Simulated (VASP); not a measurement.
Wanted: the native input for a VASP 6.6.1 run.

| Item | Value |
| --- | --- |
| Task | single point |
| Functional | PBEsol |
| Potentials or basis | VASP PAW PBE potentials, release 64 (Y_sv, N) |
| Cutoff | 600 eV |
| k mesh | 10 × 10 × 10 |
| Occupations | gaussian, width 0.01 eV |
| Spin | no spin polarisation |
| Dipole correction | no |
| Further INCAR settings | ALGO = Normal; EDIFF = 1e-06; NBANDS = 15 |

The structure of YN (sol) lies in POSCAR:

```
YN
1.0
    0.0000000000      2.4526188226      2.4137654551
    2.4526188226      0.0000000000      2.4137654551
    2.4526188226      2.4526188226      0.0000000000
Y N
1 1
Direct
    0.0000000000      0.0000000000      0.0000000000
    0.5000000000      0.5000000000      0.5000000000
```

This cell differs from its parent crystal: strained cell.

The input as run:

INCAR

```
PREC = Accurate
ENCUT = 600
EDIFF = 1E-6
ISMEAR = 0
SIGMA = 0.01
LREAL = F
LASPH = T
NELM = 120
ALGO = Normal
ISIF = 2
LWAVE = F
LCHARG = T
GGA = PS
LELF = T
LVHAR = T
NBANDS = 15
GGA_COMPAT = F
```

KPOINTS

```
Automatic mesh
0
Gamma
  10 10 10
```

Potentials or basis: VASP PAW PBE potentials, release 64 (Y_sv, N).

The run is started by

```bash
$ cat potpaw_PBE.64/Y_sv/POTCAR potpaw_PBE.64/N/POTCAR > POTCAR
$ mpirun -np 1 vasp_std > vasp.out
```

It gave:

The pressure is -2.5 GPa. The band gap on the k mesh is 0.02 eV, indirect (least direct gap 0.44 eV).

Caveat: the cell differs from its parent crystal (strained cell); the PAW data sets were made with another functional, which shifts forces and pressure a little.

Run time: 24 s on 1 thread of Intel(R) Xeon(R) 6975P-C (Granite Rapids), on a shared host, peak memory 0.22 GiB.
